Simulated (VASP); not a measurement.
Here is a VASP 6.6.1 calculation.

INCAR

```
SYSTEM = TeWSe
PREC = Accurate
ENCUT = 400
EDIFF = 1E-6
ISMEAR = 0
SIGMA = 0.04
LREAL = .FALSE.
LASPH = .TRUE.
NELM = 120
ALGO = Normal
ISIF = 2
LWAVE = .FALSE.
LCHARG = .FALSE.
LDIPOL = .TRUE.
IDIPOL = 3
DIPOL = 0.5 0.5 0.415
GGA = PS
IVDW = 12
NBANDS = 20
GGA_COMPAT = .FALSE.
NELMDL = -8
```

Contents of KPOINTS:

```
Automatic mesh
0
G
  12 12 1
  0 0 0
```

Contents of POSCAR:

```
TeWSe
1.0
    3.3499583702      0.0000000000      0.0000000000
   -1.6749791851      2.9011490502      0.0000000000
    0.0000000000      0.0000000000     21.6800000000
Se W Te
1 1 1
Direct
    0.6666666667      0.3333333333      0.3364786727
    0.3333333333      0.6666666667      0.4114906436
    0.6666666667      0.3333333333      0.4980418708
```

Potentials or basis: VASP PAW PBE potentials, release 64 (Se, W_sv, Te).

Command:

```console
$ cat potpaw_PBE.64/Se/POTCAR potpaw_PBE.64/W_sv/POTCAR potpaw_PBE.64/Te/POTCAR > POTCAR
$ mpirun -np 1 vasp_std > vasp.out
```

**Question.** Predict the largest force.

**Answer.** 0.063 eV/Å.

**Question.** Estimate the band gap on the k mesh.

**Answer.** 1.50 eV (least direct gap 1.61 eV).

Forces on the atoms (eV/Å):
```
Se   0.000  0.000 -0.063
W    0.000  0.000  0.013
Te   0.000  0.000  0.050
```

Caveat: the PAW data sets were made with another functional, which shifts forces and pressure a little; spin-orbit coupling is left out, which moves the levels of the heavy elements.

Timing: the PBEsol+D3(BJ) single point behind this (3 atoms in its input) needed 1.9 min of wall time on one MPI rank of Intel Xeon Platinum 8259CL (Skylake/Cascade Lake). The host was shared with other jobs, which can slow a run.
